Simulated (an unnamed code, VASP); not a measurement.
# One calculation of GaN, two programs

```
Ga N
1.0
     1.19240    2.98101    2.98101
     2.98101    1.19240    2.98101
     2.98101    2.98101    1.19240
Ga N
1 1
Direct
  0.00000 0.00000 0.00000
  0.75000 0.75000 0.75000
```

Alike in both runs: task single point; functional PBE; k mesh 12 × 12 × 12; occupations gaussian, width 0.05 eV; no spin polarisation.

```csv
,VASP,unnamed code
version,VASP 6.6.1,unnamed code
potentials or method,"VASP PAW PBE potentials, release 64 (Ga_d, N), cutoff 520 eV","scalar-relativistic, plane waves, PAW"
valence electrons in the cell,18,18
```

```tsv
	VASP	unnamed code	unnamed code less VASP
gap on the k mesh at the Fermi level (eV)	none	none	-
rms of the force components (eV/Å)	1.675	1.683	+0.0083
```

Atom by atom the forces differ by 0.008 eV/Å (rms over components). A gap of «none» marks a metal or a gap that the smearing closes.

How long it took:

|  | VASP | unnamed code |
| --- | --- | --- |
| wall time | not given | 6.9 s |
| run on | 1 core | 1 thread |
| processor | Intel Xeon 6975P-C (Granite Rapids) | Arm Neoverse V1 |
| launch command | `mpirun -np 1 vasp_std > vasp.out` | `dft run input.yaml --threads 1 --pin off --max-ram 2560MiB --backend cpu --events-out ev --progress --plain --runs-dir out` |

Each run was timed once on a host shared with other jobs, which can slow it. A time includes anything else that the run computed. The unnamed code was a development build. These times show the scale of the cost.
